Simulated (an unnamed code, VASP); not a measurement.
# CsI in VASP and in the unnamed code

```
CELL_PARAMETERS angstrom
0.00000 4.37102 4.37102
4.37102 0.00000 4.37102
4.37102 4.37102 0.00000
ATOMIC_POSITIONS crystal
Cs 0.00000 0.00000 0.00000
I 0.25000 0.25000 0.25000
```

Alike in both runs: task single point; functional PBE; k mesh 4 × 4 × 4; no spin polarisation.

|  | VASP | unnamed code |
| --- | --- | --- |
| version | VASP 6.6.1 | unnamed code |
| potentials or method | VASP PAW PBE potentials, release 64 (Cs_sv, I) | plane waves |
| plane-wave cutoff (eV) | 500 | 420 |
| occupations | gaussian, width 0.01 eV | fixed |
| valence electrons in the cell | 16 | 26 |

|  | VASP | unnamed code | unnamed code less VASP |
| --- | --- | --- | --- |
| gap on the k mesh at the Fermi level (eV) | 3.72 | 3.72 | +0.003 |
| pressure (GPa) | 0.0 | 0.0 | -0.01 |

VASP's potentials hold 16 valence electrons a cell and the unnamed code's 26, so a difference there can come from the potentials and not from the codes.

Neither program's run includes spin-orbit coupling.

Run times:

|  | VASP | unnamed code |
| --- | --- | --- |
| wall time | not given | 3.3 s |
| run on | 1 core | 4 threads |
| processor | AMD EPYC 7R13 | not recorded |
| launch command | `mpirun -np 1 vasp_std > vasp.out` | `dft run input.yaml --threads 4 --pin off --max-ram 3686MiB --backend cpu --events-out ev --progress --plain --runs-dir out` |

Each time is that of a single run on a host shared with other jobs, which can slow it. A run may also have computed things that aren't shown. The unnamed code was a development build. These times show the scale of the cost.
